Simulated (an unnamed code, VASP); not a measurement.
## SiGe2N: VASP beside the unnamed code

```xyz
4
Lattice="3.6547 0.0000 0.0000 -1.8273 3.1650 0.0000 0.0000 0.0000 5.4531" Properties=species:S:1:pos:R:3 pbc="T T T"
Si    0.0000    0.0000    0.0000
Ge    1.8273    1.0550    4.0095
Ge    1.8273    1.0550    1.4437
N     0.0000    2.1100    2.7266
```

Change from the starting cell: species swapped into the Mn2SbAs type (P-6m2, No. 187).

Alike in both runs: task relaxation of cell and atoms; functional PBE; k mesh 12 × 12 × 8; occupations gaussian, width 0.1 eV; no spin polarisation.

|  | VASP | unnamed code |
| --- | --- | --- |
| version | VASP 6.6.1 | unnamed code |
| potentials or method | VASP PAW PBE potentials, release 64 (Si, Ge_d, N) | scalar-relativistic, plane waves, PAW |
| plane-wave cutoff (eV) | 600 | 420 |
| valence electrons in the cell | 37 | 37 |

```tsv
	VASP	unnamed code	unnamed code less VASP
gap on the k mesh at the Fermi level, each at its own relaxed structure (eV)	none	none	-
relaxed volume (Å³/atom)	14.50	14.60	+0.094
relaxed length of the cell vector where the two differ most in proportion (Å)	7.364	7.474	+0.1096
```

A gap of «none» marks a metal or a gap that the smearing closes.

Noted on VASP's run: too few bands were computed for a metal, which touches its energy and stress.

Time and hardware:

- unnamed code: 169 s of wall time on 1 thread of an Intel Xeon 6975P-C (Granite Rapids), started by `dft run input.yaml --threads 1 --pin off --max-ram 2560MiB --backend cpu --events-out ev --progress --plain --runs-dir out`.

Each time is that of a single run on a shared host, so it is rough. The unnamed code's time covers its whole relaxation, of 22 steps. The unnamed code was a development build. These times show the scale of the cost.
